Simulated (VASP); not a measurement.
Wanted: the native input for a VASP 6.6.1 run.

| Item | Value |
| --- | --- |
| Task | single point |
| Functional | PBE |
| Potentials or basis | VASP PAW PBE potentials, release 64 (Hf_pv, S) |
| Cutoff | 520 eV |
| k mesh | 4 × 4 × 4 |
| Occupations | gaussian, width 0.1 eV |
| Spin | no spin polarisation |
| Dipole correction | no |
| Further INCAR settings | ALGO = Normal; EDIFF = 1e-07; NBANDS = 35 |

The structure of Hf2S lies in POSCAR:

```
Hf2S
1.0
    3.8543346166      0.0000000000      0.0000000000
    0.0000000000      3.8543346166      0.0000000000
    0.0000000000      0.0000000000      7.2884867704
Hf S
4 2
Direct
    0.0000000000      0.0000000000      0.0000000000
    0.5000000000      0.5000000000      0.0000000000
    0.0000000000      0.5000000000      0.3639681036
    0.5000000000      0.0000000000      0.6360318964
    0.0000000000      0.5000000000      0.7300030422
    0.5000000000      0.0000000000      0.2699969578
```

One way to write it, as run:

INCAR

```
SYSTEM = Hf2S
PREC     = Accurate       ! precision mode
ENCUT    = 520            ! plane-wave cutoff, eV
EDIFF    = 1E-7           ! SCF threshold, eV
ISMEAR   = 0              ! smearing method
SIGMA    = 0.1            ! smearing width, eV
LREAL    = .False.        ! projectors in reciprocal space
LASPH    = .True.         ! aspherical terms in the spheres
NELM     = 80             ! most SCF steps
ALGO     = Normal         ! electronic algorithm
ISIF     = 2              ! what is computed and relaxed
LWAVE    = .False.        ! write WAVECAR
LCHARG   = .False.        ! write CHGCAR
GGA      = PE             ! functional
NBANDS   = 35             ! bands
```

KPOINTS

```
regular mesh
0
Gamma
  4 4 4
  0 0 0
```

Potentials or basis: VASP PAW PBE potentials, release 64 (Hf_pv, S).

Command:

```sh
$ cat potpaw_PBE.64/Hf_pv/POTCAR potpaw_PBE.64/S/POTCAR > POTCAR
$ mpirun -np 1 vasp_std > vasp.out
```

It gave:

```yaml
Pressure: -0.6 GPa
Largest_force: 0.024 eV/Å
Band_gap_on_the_k_mesh: zero (band 26 reaches 7.92 eV, above the bottom of band 27 at 6.60 eV)
```

Caveat: the k points lie up to 0.41 Å⁻¹ apart; spin-orbit coupling is left out, which moves the levels of the heavy elements.

Run time: 69 s on 1 thread of Intel(R) Xeon(R) Platinum 8488C (Sapphire Rapids) (shared host), peak memory 0.23 GiB.
